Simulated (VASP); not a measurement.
Here is a VASP 6.6.1 calculation.

Contents of INCAR:

```
  PREC = Accurate
  ENCUT = 600
  EDIFF = 1E-7
  ISMEAR = 0
  SIGMA = 0.1
  LREAL = False
  LASPH = True
  NELM = 200
  ALGO = Normal
  ISIF = 3
  LWAVE = False
  LCHARG = False
  GGA = PE
  IBRION = 2
  NSW = 90
  EDIFFG = -0.04
  GGA_COMPAT = False
  NELMIN = 4
  LMAXMIX = 6
```

The input KPOINTS:

```
Automatic mesh
0
Gamma
  4 4 4
```

Contents of POSCAR:

```
La3F
1.0
    0.0000000000      3.7361750400      3.7361750400
    3.7361750400      0.0000000000      3.7361750400
    3.7361750400      3.7361750400      0.0000000000
La F
3 1
Direct
    0.2500000000      0.2500000000      0.2500000000
    0.7500000000      0.7500000000      0.7500000000
    0.0000000000      0.0000000000      0.0000000000
    0.5000000000      0.5000000000      0.5000000000
```

Potentials or basis: VASP PAW PBE potentials, release 64 (La, F).

Run with:

```console
$ cat potpaw_PBE.64/La/POTCAR potpaw_PBE.64/F/POTCAR > POTCAR
$ mpirun -np 1 vasp_std > vasp.out
```

Problem. What does it give for the relaxed volume?

Solution. 27.68 Å³/atom.

Problem. Estimate the relaxed cell.

Solution. a = 5.390 Å, b = 5.390 Å, c = 5.390 Å, α = 60.00°, β = 60.00°, γ = 60.00°.

Step by step:
| step | energy change (eV) | largest force (eV/Å) | pressure (GPa) | volume (Å³) |
| --- | --- | --- | --- | --- |
| 1 | 0.0000 | 0.0000 | 1.42 | 104.31 |
| 2 | -0.0215 | 0.0000 | 0.61 | 107.84 |
| 3 | -0.0287 | 0.0000 | 0.21 | 110.71 |

Caveat: the k points lie up to 0.36 Å⁻¹ apart in the final cell, too coarse for converged energies and pressures of a metal.

The PBE cell relaxation behind this (4 atoms in its input) took 2.9 min of wall time on one MPI rank of Intel Xeon 8481C. The host was shared, so the time is rough.
